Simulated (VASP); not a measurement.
# MoS2 in VASP: single point with PBEsol

Aim: the single point of MoS2 with PBEsol.

Program: VASP 6.6.1. These are calculated values, not measurements. Logs are shortened: lines on timing, memory, paths and dates and some standing lists are left out, and cuts for length are marked.

### Step 1. The cell of the first run

The cell holds a slab with vacuum, 6 atoms: a = 3.240 Å, b = 3.240 Å, c = 22.049 Å, α = 90.00°, β = 90.00°, γ = 120.00°.

### Step 2. Single point, PBEsol

The input, INCAR:

```
SYSTEM = MoS2
  ALGO = Normal
  EDIFF = 1E-6
  ENCUT = 500
  GGA = PS
  GGA_COMPAT = .FALSE.
  ISIF = 2
  ISMEAR = 1
  LASPH = .TRUE.
  LCHARG = .FALSE.
  LREAL = .FALSE.
  LWAVE = .FALSE.
  NBANDS = 35
  NELM = 120
  PREC = Accurate
  SIGMA = 0.15
```

The input, KPOINTS:

```
k-points
0
G
  8 8 1
  0 0 0
```

The input, POSCAR:

```
MoS2
1.0
    3.2401763734      0.0000000000      0.0000000000
   -1.6200881867      2.8060724684      0.0000000000
    0.0000000000      0.0000000000     22.0491308967
Mo S
2 4
Direct
    0.6666666667      0.3333333333      0.1488400000
    0.3333333333      0.6666666667      0.8511600000
    0.3333333333      0.6666666667      0.2203700000
    0.6666666667      0.3333333333      0.9227500000
    0.3333333333      0.6666666667      0.0772500000
    0.6666666667      0.3333333333      0.7796300000
```

Potentials or basis: VASP PAW PBE potentials, release 64 (Mo_sv, S).

Command:

```sh
cat potpaw_PBE.64/Mo_sv/POTCAR potpaw_PBE.64/S/POTCAR > POTCAR
mpirun -np 1 vasp_std > vasp.out
```

OUTCAR:

```text
SYSTEM = MoS2
   EDIFF = 1E-6
   ENCUT = 500
   GGA = PS
   ISIF = 2
   ISMEAR = 1
   LASPH = .TRUE.
   LREAL = .FALSE.
   NELM = 120
   PREC = Accurate

 ion  position               nearest neighbor table
   1  0.667  0.333  0.149-   3 2.45   3 2.45   3 2.45   5 2.45   5 2.45   5 2.45
   2  0.333  0.667  0.851-   6 2.45   6 2.45   6 2.45   4 2.45   4 2.45   4 2.45
   3  0.333  0.667  0.220-   1 2.45   1 2.45   1 2.45
   4  0.667  0.333  0.923-   2 2.45   2 2.45   2 2.45
   5  0.333  0.667  0.077-   1 2.45   1 2.45   1 2.45
   6  0.667  0.333  0.780-   2 2.45   2 2.45   2 2.45

  LATTYP: Found a hexagonal cell.
 ALAT       =     3.2401763734
 C/A-ratio  =     6.8049168797

  Lattice vectors:

 A1 = (   3.2401763734,   0.0000000000,   0.0000000000)
 A2 = (  -1.6200881867,   2.8060724684,   0.0000000000)
 A3 = (   0.0000000000,   0.0000000000,  22.0491308967)

Analysis of symmetry for initial positions (statically):
=====================================================================
 Subroutine PRICEL returns:
 Original cell was already a primitive cell.

 Routine SETGRP: Setting up the symmetry group for a
 hexagonal supercell.

 Subroutine GETGRP returns: Found 12 space group operations
 (whereof 12 operations were pure point group operations)
 out of a pool of 24 trial point group operations.

The static configuration has the point symmetry D_3d.

Analysis of symmetry for dynamics (positions and initial velocities):
=====================================================================
 Subroutine PRICEL returns:
 Original cell was already a primitive cell.

 Routine SETGRP: Setting up the symmetry group for a
 hexagonal supercell.

 Subroutine GETGRP returns: Found 12 space group operations
 (whereof 12 operations were pure point group operations)
 out of a pool of 24 trial point group operations.

The dynamic configuration has the point symmetry D_3d.

 Subroutine INISYM returns: Found 12 space group operations
 (whereof 12 operations are pure point group operations),
 and found     1 'primitive' translations

----------------------------------------------------------------------------------------

                                     Primitive cell

[... 81 lines left out ...]
   ENCUT  =  500.0 eV  36.75 Ry    6.06 a.u.   5.91  5.91 40.20*2*pi/ulx,y,z
   NELM   =    120;   NELMIN=  2; NELMDL= -5     # of ELM steps
   EDIFF  = 0.1E-05   stopping-criterion for ELM
   LREAL  =      F    real-space projection
   EDIFFG = 0.1E-04   stopping-criterion for IOM
   NSW    =      0    number of steps for IOM
   IBRION =     -1    ionic relax: 0-MD 1-quasi-New 2-CG
   NFREE  =      0    steps in history (QN), initial steepest desc. (CG)
   ISIF   =      2    stress and relaxation
   ISYM   =      2    0-nonsym 1-usesym 2-fastsym
   POTIM  = 0.5000    time-step for ionic-motion
   TEBEG  =    0.0;   TEEND  =   0.0 temperature during run
   PSTRESS=    0.0 pullay stress
   NELECT =      52.0000    total number of electrons
   NUPDOWN=      -1.0000    fix difference up-down
   EMIN   =  10.00;   EMAX   =-10.00  energy-range for DOS
   EFERMI =   0.00;   METHOD = LEGACY
   ISMEAR =     1;   SIGMA  =   0.15  broadening in eV -4-tet -1-fermi 0-gaus
   EFERMI_NEDOS =   21; number of points for ismear=-14 and -15
   IALGO  =     38    algorithm
   IMIX   =      4    mixing-type and parameters
     AMIX     =   0.40;   BMIX     =  1.00
     AMIX_MAG =   1.60;   BMIX_MAG =  1.00
  volume/ion in A,a.u.               =      33.41       225.48
  Fermi-wavevector in a.u.,A,eV,Ry     =   1.044054  1.972976 14.831012  1.090049
  Thomas-Fermi vector in A             =   2.178790
   LORBIT       =      0    0 simple, 1 ext, 2 COOP (PROOUT), +10 PAW based schemes
   GGA     = PS    functional components
   LHFCALC =     F    Hartree Fock is set to
   AEXX    =    0.0000 exact exchange contribution
   IVDW    =     0    specifies the selected vdW correction
   LEPSILON=     F    determine dielectric tensor
   LRPA    =     F    only Hartree local field effects (RPA)
 non-spin polarized calculation
 Methfessel and Paxton  Order N= 1 SIGMA  =   0.15
  energy-cutoff  :      500.00
  volume of cell :      200.47
 maximum number of plane-waves:      5112
 NGX is ok and might be reduce to    24

 number of electron      52.0000004 magnetization

 Free energy of the ion-electron system (eV)
  ---------------------------------------------------
  ext. energy  EPLUGINS =         0.00000000
  ---------------------------------------------------
  free energy    TOTEN  =       -46.60295022 eV

  energy without entropy =      -46.60312365  energy(sigma->0) =      -46.60300803

 E-fermi :   1.3006     XC(G=0):  -6.5098

 val. band max:        1.1769760105   @ k =   0.0000   0.0000   0.0000
 cond. band min:       2.5321442448   @ k =   0.3750   0.2500   0.0000
 fundamental gap:      1.3551682343
 Fermi energy:         1.3005889596

 k-point     1 :       0.0000    0.0000    0.0000
  band No.  band energies     occupation
      1     -59.9977      2.00000
      2     -59.9977      2.00000
      3     -34.1298      2.00000
      4     -34.1298      2.00000
      5     -33.9704      2.00000
      6     -33.9704      2.00000
[... 369 lines left out ...]
     34       5.3319      0.00000
     35       7.4930      0.00000

------------------------ aborting loop because EDIFF is reached ----------------------------------------

  FORCE on cell =-STRESS in cart. coord.  units (eV):
  Direction    XX          YY          ZZ          XY          YZ          ZX
  --------------------------------------------------------------------------------------
  -------------------------------------------------------------------------------------
  Total       -7.3722952     -7.3722816     -5.9581448     -0.0000000     -0.0000000     -0.0000000
  in kB      -58.9188537    -58.9187452    -47.6170656     -0.0000000     -0.0000000     -0.0000000
  external PRESSURE =     -55.1515548 kB  Pullay stress =       0.0000000 kB

 VOLUME and BASIS-vectors are now :
 -----------------------------------------------------------------------------
  energy-cutoff  :      500.00
  volume of cell :      200.47
      direct lattice vectors                 reciprocal lattice vectors
     3.240176373  0.000000000  0.000000000     0.308625175  0.178184992  0.000000000
    -1.620088187  2.806072468  0.000000000     0.000000000  0.356369984  0.000000000
     0.000000000  0.000000000 22.049130897     0.000000000  0.000000000  0.045353262

 POSITION                                       TOTAL-FORCE (eV/Angst)
 -----------------------------------------------------------------------------------
      1.62009      0.93536      3.28179        -0.000000      0.000000     -0.007295
     -0.00000      1.87071     18.76734         0.000000     -0.000000      0.007295
     -0.00000      1.87071      4.85897         0.000000      0.000000     -0.917538
      1.62009      0.93536     20.34584        -0.000000      0.000000     -0.897127
     -0.00000      1.87071      1.70330        -0.000000     -0.000000      0.897127
      1.62009      0.93536     17.19016         0.000000     -0.000000      0.917538
 -----------------------------------------------------------------------------------
    total drift:                                0.000000     -0.000000      0.000000

  FREE ENERGIE OF THE ION-ELECTRON SYSTEM (eV)
  ---------------------------------------------------
  free  energy   TOTEN  =       -46.6029502179 eV

  energy  without entropy=      -46.6031236467  energy(sigma->0) =      -46.60300803
```

OSZICAR:

```text
N       E                     dE             d eps       ncg     rms          rms(c)
DAV:   1     0.403482847225E+03    0.40348E+03   -0.27403E+04   836   0.125E+03
DAV:   2    -0.243611983564E+02   -0.42784E+03   -0.41699E+03   880   0.318E+02
DAV:   3    -0.491391617732E+02   -0.24778E+02   -0.24362E+02   888   0.686E+01
[... 14 lines left out ...]
DAV:  18    -0.466028966291E+02   -0.49239E-04   -0.15026E-06   620   0.579E-03    0.338E-03
DAV:  19    -0.466029264632E+02   -0.29834E-04   -0.74099E-07   577   0.289E-03    0.328E-03
DAV:  20    -0.466029456208E+02   -0.19158E-04   -0.66307E-07   585   0.331E-03    0.693E-04
DAV:  21    -0.466029496860E+02   -0.40652E-05   -0.15496E-07   511   0.127E-03    0.451E-04
DAV:  22    -0.466029502179E+02   -0.53188E-06   -0.29723E-08   439   0.406E-04
   1 F= -.46602950E+02 E0= -.46603008E+02  d E =0.173429E-03
```

It took 2.2 min on 1 thread of Intel Xeon (Emerald Rapids), shared host; peak memory 0.3 GiB.

What came out:

```yaml
Free_energy: -46.6030 eV
Largest_force: 0.918 eV/Å
Band_gap_on_the_k_mesh: 1.36 eV (least direct gap 1.82 eV)
```

Forces in eV/Å, atoms in the order of the input:
```
Mo   0.000  0.000 -0.007
Mo   0.000  0.000  0.007
S    0.000  0.000 -0.918
S    0.000  0.000 -0.897
S    0.000  0.000  0.897
S    0.000  0.000  0.918
```

Caveat: there is no dipole correction, which matters where the two faces differ; the PAW data sets were made with another functional, which shifts forces and pressure a little.
